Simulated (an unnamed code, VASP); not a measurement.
## Two plane-wave programs on Ga

Contents of INCAR:

```
SYSTEM = Ga
PREC     = Accurate       ! precision mode
ENCUT    = 500            ! plane-wave cutoff, eV
EDIFF    = 1E-7           ! SCF threshold, eV
ISMEAR   = 0              ! smearing method
SIGMA    = 0.1            ! smearing width, eV
LREAL    = .FALSE.        ! projectors in reciprocal space
LASPH    = .TRUE.         ! aspherical terms in the spheres
NELM     = 120            ! most SCF steps
ALGO     = Normal         ! electronic algorithm
ISIF     = 3              ! what is computed and relaxed
LWAVE    = .FALSE.        ! write WAVECAR
LCHARG   = .FALSE.        ! write CHGCAR
GGA      = PE             ! functional
IBRION   = 2              ! ionic algorithm
NSW      = 100            ! ionic steps
EDIFFG   = -0.005         ! ionic threshold
GGA_COMPAT= .FALSE.      
NELMIN   = 4
```

KPOINTS

```
regular mesh
0
G
  10 10 10
  0 0 0
```

File POSCAR:

```
Ga
1.0
    3.8169566100     -2.3266295500      0.0000000000
    3.8169566100      2.3266295500      0.0000000000
    0.0000000000      0.0000000000      4.4882540000
Ga
4
Direct
    0.9903146100      0.3344495100      0.2500000000
    0.3344495100      0.9903146100      0.7500000000
    0.0096853900      0.6655504900      0.7500000000
    0.6655504900      0.0096853900      0.2500000000
```

Input for the unnamed code:

```yaml
crystal:
  lattice:
    - [3.81695661, -2.32662955, 0.0]
    - [3.81695661, 2.32662955, 0.0]
    - [0.0, 0.0, 4.488254]
  atoms:
    - { symbol: Ga, position: [0.99031461, 0.33444951, 0.25] }
    - { symbol: Ga, position: [0.33444951, 0.99031461, 0.75] }
    - { symbol: Ga, position: [0.00968539, 0.66555049, 0.75] }
    - { symbol: Ga, position: [0.66555049, 0.00968539, 0.25] }
basis:
  ecutwfc: 420
kpoints:
  mp_grid: { grid: [10, 10, 10] }
hamiltonian:
  xc: pbe
scf:
  occupations: { method: gaussian, width: 0.1 }
output:
  forces: true
  stress: true
  eigenvalues: true
relax:
  adjacent_minimum: "off"
  f_tol: 0.005
  max_steps: 80
  cell: { stress_tol: 0.05 }
```

Alike in both runs: task relaxation of cell and atoms; functional PBE; k mesh 10 × 10 × 10; occupations gaussian, width 0.1 eV; no spin polarisation.

|  | VASP | unnamed code |
| --- | --- | --- |
| version | VASP 6.6.1 | unnamed code |
| potentials or method | VASP PAW PBE potentials, release 64 (Ga_d) | scalar-relativistic, plane waves, PAW |
| plane-wave cutoff (eV) | 500 | 420 |
| valence electrons in the cell | 52 | 52 |

VASP gave:

```
gap on the k mesh at the Fermi level, each at its own relaxed structure (eV)  : none
relaxed volume (Å³/atom)                                                      : 21.25
relaxed length of the cell vector where the two differ most in proportion (Å) : 4.546
```

Q: Which values does the unnamed code return?

A: gap on the k mesh at the Fermi level, each at its own relaxed structure (eV): none; relaxed volume (Å³/atom): 21.23; relaxed length of the cell vector where the two differ most in proportion (Å): 4.542.

A gap of «none» marks a metal or a gap that the smearing closes.
